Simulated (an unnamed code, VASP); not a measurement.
# Ge32H19N in VASP and in the unnamed code

```
CELL_PARAMETERS angstrom
8.00162 8.00162 0.00000
-8.00162 8.00162 0.00000
0.00000 0.00000 20.91290
ATOMIC_POSITIONS crystal
Ge 0.68840 0.31329 0.34278
Ge 0.81999 0.69336 0.34105
Ge 0.04487 0.96868 0.38397
Ge 0.31868 0.19166 0.34152
Ge 0.96737 0.53557 0.38172
Ge 0.19708 0.80462 0.34951
Ge 0.46591 0.03285 0.38157
Ge 0.54060 0.47247 0.38120
Ge 0.88081 0.38535 0.30341
Ge 0.89270 0.88633 0.30562
Ge 0.12854 0.11535 0.30194
Ge 0.38993 0.38502 0.30407
Ge 0.11350 0.62238 0.30185
Ge 0.37927 0.88615 0.30106
Ge 0.61422 0.12103 0.30387
Ge 0.62870 0.61776 0.30072
Ge 0.00187 0.24882 0.23544
Ge 0.99966 0.74892 0.22923
Ge 0.25245 0.99812 0.22795
Ge 0.49960 0.24981 0.22921
Ge 0.24972 0.50090 0.23542
Ge 0.50109 0.74996 0.23492
Ge 0.75108 0.00003 0.23594
Ge 0.75171 0.49797 0.22837
Ge 0.87500 0.12500 0.16446
Ge 0.87500 0.62500 0.16446
Ge 0.12500 0.87500 0.16446
Ge 0.37500 0.12500 0.16446
Ge 0.12500 0.37500 0.16446
Ge 0.37500 0.62500 0.16446
Ge 0.62500 0.87500 0.16446
Ge 0.62500 0.37500 0.16446
H 0.95102 0.04898 0.11954
H 0.79898 0.20102 0.11954
H 0.95102 0.54898 0.11954
H 0.79898 0.70102 0.11954
H 0.20102 0.79898 0.11954
H 0.04898 0.95102 0.11954
H 0.45102 0.04898 0.11954
H 0.29898 0.20102 0.11954
H 0.20102 0.29898 0.11954
H 0.04898 0.45102 0.11954
H 0.45102 0.54898 0.11954
H 0.29898 0.70102 0.11954
H 0.70102 0.79898 0.11954
H 0.54898 0.95102 0.11954
H 0.70102 0.29898 0.11954
H 0.54898 0.45102 0.11954
H 0.20588 0.69838 0.46510
H 0.31244 0.80023 0.46202
H 0.33088 0.67065 0.42635
N 0.27008 0.73505 0.43691
```

Alike in both runs: task single point; functional r2SCAN; dispersion rVV10; k mesh 1 × 1 × 1; occupations gaussian, width 0.03 eV; no spin polarisation.

|  | VASP | unnamed code |
| --- | --- | --- |
| version | VASP 6.6.1 | unnamed code |
| potentials or method | VASP PAW PBE potentials, release 64 (Ge_d, H, N) | scalar-relativistic, plane waves, PAW |
| plane-wave cutoff (eV) | 520 | 500 |
| valence electrons in the cell | 472 | 472 |

|  | VASP | unnamed code | unnamed code less VASP |
| --- | --- | --- | --- |
| rms of the force components (eV/Å) | 0.173 | 0.181 | +0.0077 |

VASP's potentials were made for PBE, not for r2SCAN.

How long it took:

- unnamed code: 14 s of wall time on 1 NVIDIA H100 GPU, with 4 threads of an AMD EPYC 7R13 (Zen 3).

Each time is that of a single run on a host shared with other jobs, which can slow it. A time includes anything else that the run computed. The unnamed code was a development build.
